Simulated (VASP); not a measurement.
Al16N15O (a cell with a defect): single point with PBE

System: Al16N15O (a cell with a defect).

```xyz
32
Lattice="6.2595 0.0000 0.0000 -3.1298 5.4209 0.0000 0.0000 0.0000 10.0348" Properties=species:S:1:pos:R:3 pbc="T T T"
Al    1.5554    0.9145    2.4897
Al   -0.0060    1.8165    5.0352
Al    1.5592    0.9128    7.5334
Al   -0.0058    1.8160   10.0258
Al   -0.0015    3.6119    2.4908
Al   -1.5210    4.5560    5.0310
Al   -0.0013    3.6152    7.5327
Al   -1.5659    4.5294   10.0315
Al    4.7007    0.9145    2.4905
Al    3.1237    1.7580    5.0311
Al    4.6982    0.9124    7.5327
Al    3.1238    1.8100   10.0309
Al    3.1288    3.6197    2.4114
Al    1.5152    4.5520    5.0331
Al    3.1295    3.6198    7.5492
Al    1.5555    4.5284   10.0303
N     1.5450    0.9209    4.4057
N     0.0078    1.8074    1.9013
N     1.5518    0.9171    9.4330
N     0.0089    1.8069    6.9232
N    -0.0139    3.6222    4.4057
N    -1.5576    4.5174    1.9245
N    -0.0157    3.6328    9.4325
N    -1.5647    4.5127    6.9030
N     4.6861    0.9208    4.4058
N     3.1371    1.8075    1.9240
N     4.6759    0.9165    9.4323
N     3.1389    1.8169    6.9032
N     1.5746    4.5172    1.9222
N     3.1148    3.6286    9.4464
N     1.5838    4.5107    6.9046
O     3.1157    3.6282    4.4001
```

```
Program                : VASP 6.6.1
Task                   : single point
Functional             : PBE
Potentials or basis    : VASP PAW PBE potentials, release 64 (Al, N, O)
Cutoff                 : 520 eV
k mesh                 : 1 × 1 × 1, shifted
Occupations            : gaussian, width 0.01 eV
Spin                   : no spin polarisation
Dipole correction      : no
Charge                 : 1
Further INCAR settings : LREAL = Auto; ALGO = Normal; EDIFF = 1e-06; NBANDS = 86; NELECT = 128.0
```

```yaml
Largest_force: 0.227 eV/Å
```

Forces on the atoms (eV/Å):
```
Al   0.105 -0.073  0.014
Al  -0.090  0.055  0.002
Al   0.104 -0.070 -0.001
Al  -0.116  0.070  0.002
Al   0.122 -0.073 -0.006
Al  -0.078  0.043  0.023
Al   0.094 -0.069  0.002
Al  -0.105  0.062  0.002
Al   0.112 -0.077  0.001
Al  -0.081  0.049  0.026
Al   0.100 -0.064 -0.002
Al  -0.105  0.068  0.008
Al   0.127 -0.078 -0.012
Al  -0.090  0.053 -0.033
Al   0.110 -0.067  0.000
Al  -0.117  0.072  0.003
N    0.136 -0.078 -0.017
N   -0.170  0.111 -0.003
N    0.171 -0.106 -0.002
N   -0.164  0.105 -0.003
N    0.173 -0.085 -0.001
N   -0.172  0.101 -0.018
N    0.169 -0.106  0.001
N   -0.158  0.094  0.016
N    0.155 -0.118 -0.006
N   -0.156  0.120 -0.015
N    0.171 -0.102  0.002
N   -0.157  0.101  0.012
N   -0.195  0.114  0.027
N    0.168 -0.104 -0.005
N   -0.154  0.111 -0.019
O    0.089 -0.058  0.001
```

Levels at points of the mesh, in eV from the Fermi level:
```
           k point  band 61  band 62  band 63  band 64  band 65  band 66  band 67  band 68
(0.25, 0.25, 0.25)    -0.43    -0.38    -0.27    -0.08     5.57     5.77     6.25     6.36
```

It took 5.6 min on 1 thread of Intel(R) Xeon(R) Platinum 8559C (Emerald Rapids), on a shared host, peak memory 0.47 GiB.

Caveat: the k points lie up to 0.58 Å⁻¹ apart; the cell carries a net charge on a neutralising background, which shifts energy and pressure; the cell is charged against a uniform background, so pressure and absolute levels hang on convention.
